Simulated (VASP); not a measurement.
# B (R-3m) in VASP: further runs

The runs below take B through single point, relaxation of cell and atoms, with PBEsol.

All numbers are computed with VASP 6.6.1; they aren't measurements. Logs are shortened: lines on timing, memory, paths and dates and some standing lists are left out, and cuts for length are marked.

## Step 1: The cell of the first run

The structure is trigonal, space group R-3m (No. 166). Conventional cell: a = 4.875 Å, b = 4.875 Å, c = 12.499 Å, α = 90.00°, β = 90.00°, γ = 120.00°. B (site symmetry m) has 6 B at 1.67 to 1.79 Å within 2.2 Å. B (site symmetry m) has 7 B at 1.77 to 1.99 Å within 2.4 Å.

## Step 2: Single point, PBEsol

INCAR

```
PREC     = Accurate       # precision mode
ENCUT    = 500            # plane-wave cutoff, eV
EDIFF    = 1E-6           # SCF threshold, eV
ISMEAR   = 0              # smearing method
SIGMA    = 0.05           # smearing width, eV
LREAL    = F              # projectors in reciprocal space
LASPH    = T              # aspherical terms in the spheres
NELM     = 120            # most SCF steps
ALGO     = Normal         # electronic algorithm
ISIF     = 2              # what is computed and relaxed
LWAVE    = F              # write WAVECAR
LCHARG   = T              # write CHGCAR
GGA      = PS             # functional
LELF     = T              # ELF
LVHAR    = T            
NBANDS   = 30             # bands
GGA_COMPAT= F
```

KPOINTS

```
regular mesh
0
Gamma
  8 8 8
```

POSCAR

```
B
1.0
    2.4377431504      1.4074316641      4.1662080793
   -2.4377431504      1.4074316641      4.1662080793
    0.0000000000     -2.8148633282      4.1662080793
B
12
Direct
    0.0106210637      0.6538248266      0.0106210637
    0.0106210637      0.0106210637      0.6538248266
    0.6538248266      0.0106210637      0.0106210637
    0.9893789363      0.3461751734      0.9893789363
    0.9893789363      0.9893789363      0.3461751734
    0.3461751734      0.9893789363      0.9893789363
    0.2216069904      0.6298698206      0.2216069904
    0.2216069904      0.2216069904      0.6298698206
    0.6298698206      0.2216069904      0.2216069904
    0.7783930096      0.3701301794      0.7783930096
    0.7783930096      0.7783930096      0.3701301794
    0.3701301794      0.7783930096      0.7783930096
```

Potentials or basis: VASP PAW PBE potentials, release 64 (B).

Command:

```console
cat potpaw_PBE.64/B/POTCAR > POTCAR
mpirun -np 1 vasp_std > vasp.out
```

OUTCAR:

```text
PREC = Accurate
   ENCUT = 500
   EDIFF = 1E-6
   ISMEAR = 0
   LREAL = F
   LASPH = T
   NELM = 120
   ISIF = 2
   GGA = PS

 ion  position               nearest neighbor table
   1  0.011  0.654  0.011-   4 1.67   3 1.74   2 1.74   7 1.79  11 1.79  12 1.79
   2  0.011  0.011  0.654-   5 1.67   3 1.74   1 1.74   8 1.79  10 1.79  12 1.79
   3  0.654  0.011  0.011-   6 1.67   1 1.74   2 1.74   9 1.79  11 1.79  10 1.79
   4  0.989  0.346  0.989-   1 1.67   6 1.74   5 1.74  10 1.79   8 1.79   9 1.79
   5  0.989  0.989  0.346-   2 1.67   4 1.74   6 1.74  11 1.79   9 1.79   7 1.79
   6  0.346  0.989  0.989-   3 1.67   4 1.74   5 1.74  12 1.79   8 1.79   7 1.79
   7  0.222  0.630  0.222-  11 1.77  12 1.77   1 1.79   5 1.79   6 1.79   9 1.99   8 1.99
   8  0.222  0.222  0.630-  10 1.77  12 1.77   2 1.79   4 1.79   6 1.79   7 1.99   9 1.99
   9  0.630  0.222  0.222-  11 1.77  10 1.77   3 1.79   5 1.79   4 1.79   7 1.99   8 1.99
  10  0.778  0.370  0.778-   8 1.77   9 1.77   4 1.79   2 1.79   3 1.79  12 1.99  11 1.99
  11  0.778  0.778  0.370-   7 1.77   9 1.77   5 1.79   3 1.79   1 1.79  10 1.99  12 1.99
  12  0.370  0.778  0.778-   8 1.77   7 1.77   6 1.79   2 1.79   1 1.79  10 1.99  11 1.99

  LATTYP: Found a trigonal (rhomboedric) cell.
 ALAT       =     5.0279961532
 COS(alpha) =     0.5298721147

  Lattice vectors:

 A1 = (   2.4377431504,   1.4074316641,   4.1662080793)
 A2 = (  -2.4377431504,   1.4074316641,   4.1662080793)
 A3 = (   0.0000000000,  -2.8148633282,   4.1662080793)

Analysis of symmetry for initial positions (statically):
=====================================================================
 Subroutine PRICEL returns:
 Original cell was already a primitive cell.

 Routine SETGRP: Setting up the symmetry group for a
 trigonal (rhombohedral) supercell.

 Subroutine GETGRP returns: Found 12 space group operations
 (whereof 12 operations were pure point group operations)
 out of a pool of 12 trial point group operations.

The static configuration has the point symmetry D_3d.

Analysis of symmetry for dynamics (positions and initial velocities):
=====================================================================
 Subroutine PRICEL returns:
 Original cell was already a primitive cell.

 Routine SETGRP: Setting up the symmetry group for a
 trigonal (rhombohedral) supercell.

 Subroutine GETGRP returns: Found 12 space group operations
 (whereof 12 operations were pure point group operations)
 out of a pool of 12 trial point group operations.

The dynamic configuration has the point symmetry D_3d.

 Subroutine INISYM returns: Found 12 space group operations
 (whereof 12 operations are pure point group operations),
 and found     1 'primitive' translations

----------------------------------------------------------------------------------------

                                     Primitive cell

  volume of cell :      85.7645

  direct lattice vectors                    reciprocal lattice vectors
     2.437743150  1.407431664  4.166208079     0.205107745  0.118419012  0.080008806
    -2.437743150  1.407431664  4.166208079    -0.205107745  0.118419012  0.080008806
     0.000000000 -2.814863328  4.166208079     0.000000000 -0.236838023  0.080008806

  length of vectors
     5.027996153  5.027996153  5.027996153     0.249987316  0.249987316  0.249987316

  position of ions in fractional coordinates (direct lattice)
     0.010621064  0.653824827  0.010621064
     0.010621064  0.010621064  0.653824827
     0.653824827  0.010621064  0.010621064
     0.989378936  0.346175173  0.989378936
     0.989378936  0.989378936  0.346175173
     0.346175173  0.989378936  0.989378936
     0.221606990  0.629869821  0.221606990
     0.221606990  0.221606990  0.629869821
     0.629869821  0.221606990  0.221606990
     0.778393010  0.370130179  0.778393010
     0.778393010  0.778393010  0.370130179
     0.370130179  0.778393010  0.778393010

  ion indices of the primitive-cell ions
   primitive index   ion index
                 1           1
                 2           2
                 3           3
                 4           4
                 5           5
                 6           6
                 7           7
                 8           8
                 9           9
                10          10
                11          11
                12          12

----------------------------------------------------------------------------------------

 KPOINTS: regular mesh

Automatic generation of k-mesh.
 Grid dimensions read from file:
 generate k-points for:    8    8    8

 Generating k-lattice:

  Cartesian coordinates                     Fractional coordinates (reciprocal lattice)
     0.025638468  0.014802376  0.010001101     0.125000000 -0.000000000  0.000000000
    -0.025638468  0.014802376  0.010001101    -0.000000000  0.125000000  0.000000000
     0.000000000 -0.029604753  0.010001101     0.000000000  0.000000000  0.125000000

  Length of vectors
     0.031248415  0.031248415  0.031248415

  Shift w.r.t. Gamma in fractional coordinates (k-lattice)
     0.000000000  0.000000000  0.000000000

 Subroutine IBZKPT returns following result:
 ===========================================

 Found     65 irreducible k-points:

 Following reciprocal coordinates:
            Coordinates               Weight
  0.000000  0.000000  0.000000      1.000000
  0.125000 -0.000000  0.000000      6.000000
  0.250000 -0.000000  0.000000      6.000000
  0.375000  0.000000  0.000000      6.000000
  0.500000 -0.000000  0.000000      3.000000
  0.125000  0.125000  0.000000      6.000000
[... 16 lines left out ...]
  0.250000  0.125000  0.125000      6.000000
  0.375000  0.125000  0.125000      6.000000
 [... further k-points ...]
   k-points           NKPTS =     65   k-points in BZ     NKDIM =     65   number of bands    NBANDS=     30
   number of dos      NEDOS =    301   number of ions     NIONS =     12
   total plane-waves  NPLWV =  64000
   dimension x,y,z NGX =    40 NGY =   40 NGZ =   40
   dimension x,y,z NGXF=    80 NGYF=   80 NGZF=   80
   ions per type =              12
   NGX,Y,Z   is equivalent  to a cutoff of  13.23, 13.23, 13.23 a.u.
   NGXF,Y,Z  is equivalent  to a cutoff of  26.45, 26.45, 26.45 a.u.
 SYSTEM =  unknown system
   PREC   = accura    normal or accurate (medium, high low for compatibility)
   ISTART =      0    job   : 0-new  1-cont  2-samecut
   ICHARG =      2    charge: 1-file 2-atom 10-const
   ISPIN  =      1    spin polarized calculation?
   LNONCOLLINEAR =      F non collinear calculations
   LSORBIT =      F    spin-orbit coupling
   LASPH  =      T    aspherical Exc in radial PAW
   ENCUT  =  500.0 eV  36.75 Ry    6.06 a.u.   9.17  9.17  9.17*2*pi/ulx,y,z
   NELM   =    120;   NELMIN=  2; NELMDL= -5     # of ELM steps
   EDIFF  = 0.1E-05   stopping-criterion for ELM
   LREAL  =      F    real-space projection
   EDIFFG = 0.1E-04   stopping-criterion for IOM
   NSW    =      0    number of steps for IOM
   IBRION =     -1    ionic relax: 0-MD 1-quasi-New 2-CG
   NFREE  =      0    steps in history (QN), initial steepest desc. (CG)
   ISIF   =      2    stress and relaxation
   ISYM   =      2    0-nonsym 1-usesym 2-fastsym
   POTIM  = 0.5000    time-step for ionic-motion
   TEBEG  =    0.0;   TEEND  =   0.0 temperature during run
   PSTRESS=    0.0 pullay stress
   NELECT =      36.0000    total number of electrons
   NUPDOWN=      -1.0000    fix difference up-down
   EMIN   =  10.00;   EMAX   =-10.00  energy-range for DOS
   EFERMI =   0.00;   METHOD = LEGACY
   ISMEAR =     0;   SIGMA  =   0.05  broadening in eV -4-tet -1-fermi 0-gaus
   EFERMI_NEDOS =   21; number of points for ismear=-14 and -15
   IALGO  =     38    algorithm
   IMIX   =      4    mixing-type and parameters
     AMIX     =   0.40;   BMIX     =  1.00
     AMIX_MAG =   1.60;   BMIX_MAG =  1.00
  volume/ion in A,a.u.               =       7.15        48.23
  Fermi-wavevector in a.u.,A,eV,Ry     =   1.225763  2.316356 20.442685  1.502495
  Thomas-Fermi vector in A             =   2.360789
   LORBIT       =      0    0 simple, 1 ext, 2 COOP (PROOUT), +10 PAW based schemes
   GGA     = PS    functional components
   LHFCALC =     F    Hartree Fock is set to
   AEXX    =    0.0000 exact exchange contribution
   IVDW    =     0    specifies the selected vdW correction
   LEPSILON=     F    determine dielectric tensor
   LRPA    =     F    only Hartree local field effects (RPA)
 non-spin polarized calculation
 Gauss-broadening in eV      SIGMA  =   0.05
  energy-cutoff  :      500.00
  volume of cell :       85.76
 maximum number of plane-waves:      2200
 NGX is ok and might be reduce to    40

 number of electron      36.0000000 magnetization

 Free energy of the ion-electron system (eV)
  ---------------------------------------------------
  ext. energy  EPLUGINS =         0.00000000
  ---------------------------------------------------
  free energy    TOTEN  =       -84.46983640 eV

  energy without entropy =      -84.46983640  energy(sigma->0) =      -84.46983640

 E-fermi :   6.3362     XC(G=0): -11.7193

 val. band max:        6.0525720931   @ k =   0.5000   0.5000   0.5000
 cond. band min:       7.3877758258   @ k =   0.0000   0.0000   0.0000
 fundamental gap:      1.3352037327
 Fermi energy:         6.3362482662

 k-point     1 :       0.0000    0.0000    0.0000
  band No.  band energies     occupation
      1     -10.2926      2.00000
      2      -4.4740      2.00000
      3      -4.2149      2.00000
      4      -4.2149      2.00000
      5      -3.2534      2.00000
      6      -2.5611      2.00000
[... 22 lines left out ...]
     29      15.8628      0.00000
     30      16.2736      0.00000

 k-point     2 :       0.1250   -0.0000    0.0000
  band No.  band energies     occupation
      1     -10.2033      2.00000
      2      -5.0307      2.00000
      3      -4.5224      2.00000
      4      -4.3761      2.00000
      5      -2.9875      2.00000
      6      -2.4647      2.00000
[... 22 lines left out ...]
     29      15.2942      0.00000
     30      15.9053      0.00000

 k-point     3 :       0.2500   -0.0000    0.0000
  band No.  band energies     occupation
      1      -9.9493      2.00000
      2      -6.1210      2.00000
      3      -4.6449      2.00000
      4      -4.6303      2.00000
      5      -3.3098      2.00000
      6      -2.2596      2.00000
[... 22 lines left out ...]
     29      14.6540      0.00000
     30      15.2679      0.00000

 k-point     4 :       0.3750    0.0000    0.0000
  band No.  band energies     occupation
      1      -9.5984      2.00000
      2      -7.0150      2.00000
      3      -4.8363      2.00000
      4      -4.7083      2.00000
      5      -3.5666      2.00000
      6      -2.4039      2.00000
[... 616 lines left out ...]
     29      14.9335      0.00000
     30      15.8318      0.00000

 k-point    23 :       0.2500    0.1250    0.1250
  band No.  band energies     occupation
      1     -10.0985      2.00000
      2      -5.3381      2.00000
      3      -5.0006      2.00000
      4      -4.3224      2.00000
      5      -3.0291      2.00000
      6      -2.4955      2.00000
[... 22 lines left out ...]
     29      14.7264      0.00000
     30      15.2379      0.00000

 k-point    24 :       0.3750    0.1250    0.1250
  band No.  band energies     occupation
      1      -9.8181      2.00000
      2      -6.2932      2.00000
      3      -5.2332      2.00000
      4      -4.6125      2.00000
      5      -3.2857      2.00000
      6      -2.0876      2.00000
[... 22 lines left out ...]
     29      15.2428      0.00000
     30      15.2647      0.00000

 [... further k-points ...]

------------------------ aborting loop because EDIFF is reached ----------------------------------------

  FORCE on cell =-STRESS in cart. coord.  units (eV):
  Direction    XX          YY          ZZ          XY          YZ          ZX
  --------------------------------------------------------------------------------------
  -------------------------------------------------------------------------------------
  Total        0.2886957      0.2886957      0.2240269      0.0000000      0.0000000      0.0000000
  in kB        5.3931612      5.3931612      4.1850749      0.0000000      0.0000000      0.0000000
  external PRESSURE =       4.9904658 kB  Pullay stress =       0.0000000 kB

 VOLUME and BASIS-vectors are now :
 -----------------------------------------------------------------------------
  energy-cutoff  :      500.00
  volume of cell :       85.76
      direct lattice vectors                 reciprocal lattice vectors
     2.437743150  1.407431664  4.166208079     0.205107745  0.118419012  0.080008806
    -2.437743150  1.407431664  4.166208079    -0.205107745  0.118419012  0.080008806
     0.000000000 -2.814863328  4.166208079     0.000000000 -0.236838023  0.080008806

 POSITION                                       TOTAL-FORCE (eV/Angst)
 -----------------------------------------------------------------------------------
     -1.56797      0.90527      2.81247         0.017316     -0.009997     -0.016255
      0.00000     -1.81053      2.81247         0.000000      0.019995     -0.016255
      1.56797      0.90527      2.81247        -0.017316     -0.009997     -0.016255
      1.56797     -0.90527      9.68615        -0.017316      0.009997      0.016255
      0.00000      1.81053      9.68615         0.000000     -0.019995      0.016255
     -1.56797     -0.90527      9.68615         0.017316      0.009997      0.016255
     -0.99524      0.57460      4.47069         0.031734     -0.018322      0.000165
      0.00000     -1.14920      4.47069         0.000000      0.036643      0.000165
      0.99524      0.57460      4.47069        -0.031734     -0.018322      0.000165
      0.99524     -0.57460      8.02793        -0.031734      0.018322     -0.000165
      0.00000      1.14920      8.02793         0.000000     -0.036643     -0.000165
     -0.99524     -0.57460      8.02793         0.031734      0.018322     -0.000165
 -----------------------------------------------------------------------------------
    total drift:                                0.000000     -0.000000      0.000000

  FREE ENERGIE OF THE ION-ELECTRON SYSTEM (eV)
  ---------------------------------------------------
  free  energy   TOTEN  =       -84.4698364020 eV

  energy  without entropy=      -84.4698364020  energy(sigma->0) =      -84.46983640
```

Wall time 2 min (1 thread of Oxide Virtual Turin-like, shared host); peak memory 0.25 GiB.

Results:

| Quantity | Value |
| --- | --- |
| Free energy | -84.4698 eV |
| Pressure | 0.5 GPa |
| Largest force | 0.037 eV/Å |
| Band gap on the k mesh | 1.34 eV (least direct gap 1.67 eV) |

Forces in eV/Å, atoms in the order of the input:
```
B    0.017 -0.010 -0.016
B    0.000  0.020 -0.016
B   -0.017 -0.010 -0.016
B   -0.017  0.010  0.016
B    0.000 -0.020  0.016
B    0.017  0.010  0.016
B    0.032 -0.018  0.000
B    0.000  0.037  0.000
B   -0.032 -0.018  0.000
B   -0.032  0.018  0.000
B    0.000 -0.037  0.000
B    0.032  0.018  0.000
```

Caveat: the PAW data sets were made with another functional, which shifts forces and pressure a little.

## Step 3: Relaxation of cell and atoms, PBEsol

This run uses another cell than the first one, of 7.28 Å³/atom.

INCAR

```
SYSTEM = B
PREC = Accurate ; ENCUT = 500
EDIFF = 1E-7 ; ISMEAR = 0
SIGMA = 0.05 ; LREAL = .FALSE.
LASPH = .TRUE. ; NELM = 120
ALGO = Normal ; ISIF = 3
LWAVE = .FALSE. ; LCHARG = .FALSE.
GGA = PS ; IBRION = 2
NSW = 80 ; EDIFFG = -0.01
GGA_COMPAT = .FALSE. ; NELMIN = 4
```

KPOINTS

```
Automatic mesh
0
G
  8 8 8
  0 0 0
```

POSCAR

```
B
1.0
    2.4540000000      1.4168175606      4.1885300000
   -2.4540000000      1.4168175606      4.1885300000
    0.0000000000     -2.8336351212      4.1885300000
B
12
Direct
    0.0104000000      0.6572900000      0.0104000000
    0.0104000000      0.0104000000      0.6572900000
    0.6572900000      0.0104000000      0.0104000000
    0.9896000000      0.3427100000      0.9896000000
    0.9896000000      0.9896000000      0.3427100000
    0.3427100000      0.9896000000      0.9896000000
    0.2206000000      0.6323000000      0.2206000000
    0.2206000000      0.2206000000      0.6323000000
    0.6323000000      0.2206000000      0.2206000000
    0.7794000000      0.3677000000      0.7794000000
    0.7794000000      0.7794000000      0.3677000000
    0.3677000000      0.7794000000      0.7794000000
```

Potentials or basis: VASP PAW PBE potentials, release 64 (B).

Command:

```console
cat potpaw_PBE.64/B/POTCAR > POTCAR
mpirun -np 1 vasp_std > vasp.out
```

It took 6.7 min on 1 thread of Oxide Virtual Turin-like, shared host; peak memory 0.25 GiB.

It converged, with:

| Item | Value |
| --- | --- |
| Free energy | -84.4713 eV |
| Relaxed volume | 7.16 Å³/atom |
| Relaxed cell | a = 5.031 Å, b = 5.031 Å, c = 5.031 Å, α = 58.01°, β = 58.01°, γ = 58.01° |
| Space group after relaxing (to 0.1 Å) | R-3m (No. 166) |
| Energy gained by relaxing | 5.1 meV/atom |
| Ionic steps | 8 |
| Pressure after relaxing | 0.0 GPa |
| Largest force after relaxing | 0.005 eV/Å |
| Band gap on the k mesh | 1.33 eV (least direct gap 1.67 eV) |

Forces in eV/Å, atoms in the order of the input:
```
B   -0.004  0.002 -0.001
B    0.000 -0.005 -0.001
B    0.004  0.002 -0.001
B    0.004 -0.002  0.001
B    0.000  0.005  0.001
B   -0.004 -0.002  0.001
B    0.002 -0.001  0.000
B    0.000  0.002  0.000
B   -0.002 -0.001  0.000
B   -0.002  0.001  0.000
B    0.000 -0.002  0.000
B    0.002  0.001  0.000
```

Step by step:
| step | energy change (eV) | largest force (eV/Å) | pressure (GPa) | volume (Å³) |
| --- | --- | --- | --- | --- |
| 1 | 0.0000 | 0.8295 | -2.58 | 87.38 |
| 2 | 0.0364 | 1.3816 | -0.17 | 85.90 |
| 3 | -0.0542 | 0.1041 | -1.75 | 86.71 |
| 4 | -0.0603 | 0.0764 | 0.63 | 85.74 |
| 5 | -0.0607 | 0.0498 | 0.16 | 85.93 |
| 6 | -0.0613 | 0.0170 | -0.06 | 85.93 |
| 7 | -0.0613 | 0.0130 | -0.04 | 85.93 |
| 8 | -0.0614 | 0.0049 | 0.02 | 85.91 |

Final structure:
```
CELL_PARAMETERS angstrom
2.43916 1.40825 4.16830
-2.43916 1.40825 4.16830
0.00000 -2.81650 4.16830
ATOMIC_POSITIONS crystal
B 0.01066 0.65371 0.01066
B 0.01066 0.01066 0.65371
B 0.65371 0.01066 0.01066
B 0.98934 0.34629 0.98934
B 0.98934 0.98934 0.34629
B 0.34629 0.98934 0.98934
B 0.22167 0.62968 0.22167
B 0.22167 0.22167 0.62968
B 0.62968 0.22167 0.22167
B 0.77833 0.37032 0.77833
B 0.77833 0.77833 0.37032
B 0.37032 0.77833 0.77833
```

Levels at points of the mesh, in eV from the valence-band top:
```csv
k point,band 16,band 17,band 18,band 19,band 20,band 21
"(0.00, 0.00, 0.00)",-0.87,-0.87,-0.36,1.33,4.53,4.53
"(0.50, 0.00, 0.00)",-1.97,-1.76,-0.61,1.86,3.18,3.54
"(0.50, 0.50, 0.00)",-2.64,-2.17,-1.95,1.38,2.56,2.78
"(0.50, 0.50, 0.50)",-1.96,-1.96,0.00,2.50,2.72,2.72
```

Caveat: the PAW data sets were made with another functional, which shifts forces and pressure a little. A k mesh can miss the band edges.
